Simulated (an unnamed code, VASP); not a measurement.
## SnTe in VASP and in the unnamed code

```
CELL_PARAMETERS angstrom
0.00000 3.20617 3.20617
3.20617 0.00000 3.20617
3.20617 3.20617 0.00000
ATOMIC_POSITIONS crystal
Sn 0.01148 0.98852 0.98852
Te 0.48932 0.51068 0.51068
```

Change from the starting cell: mode 1 frozen in at -0.074 Å, equal normal strain along x, y and z +0.0000.

Alike in both runs: task single point; functional PBE; k mesh 10 × 10 × 10; occupations gaussian, width 0.03 eV; no spin polarisation.

|  | VASP | unnamed code |
| --- | --- | --- |
| version | VASP 6.6.1 | unnamed code |
| potentials or method | VASP PAW PBE potentials, release 64 (Sn_d, Te) | scalar-relativistic, plane waves, PAW |
| plane-wave cutoff (eV) | 520 | 420 |
| valence electrons in the cell | 20 | 30 |

```csv
,VASP,unnamed code,unnamed code less VASP
gap on the k mesh at the Fermi level (eV),0.36,0.36,-0.005
least direct gap on the mesh (eV),0.36,0.36,-0.005
pressure (GPa),0.2,0.2,+0.02
"traceless stress, the component that is largest in VASP (GPa)",0.34,0.33,-0.006
rms of the force components (eV/Å),0.012,0.010,-0.0022
```

Atom by atom the forces differ by 0.002 eV/Å (rms over components). With one functional, cell and mesh, what is left measures potentials, basis and numerics. VASP's potentials hold 20 valence electrons a cell and the unnamed code's 30, so a difference there can come from the potentials and not from the codes.

Spin-orbit coupling is off throughout.

How long it took:

- unnamed code: 14 s of wall time on 1 thread of an Arm Neoverse V1, started by `dft run input.yaml --threads 1 --pin off --max-ram 2048MiB --backend cpu --events-out ev --progress --plain --runs-dir out`.

Each time is that of a single run on a shared host, so it is rough. A run may also have computed things that aren't shown. The unnamed code was a development build.
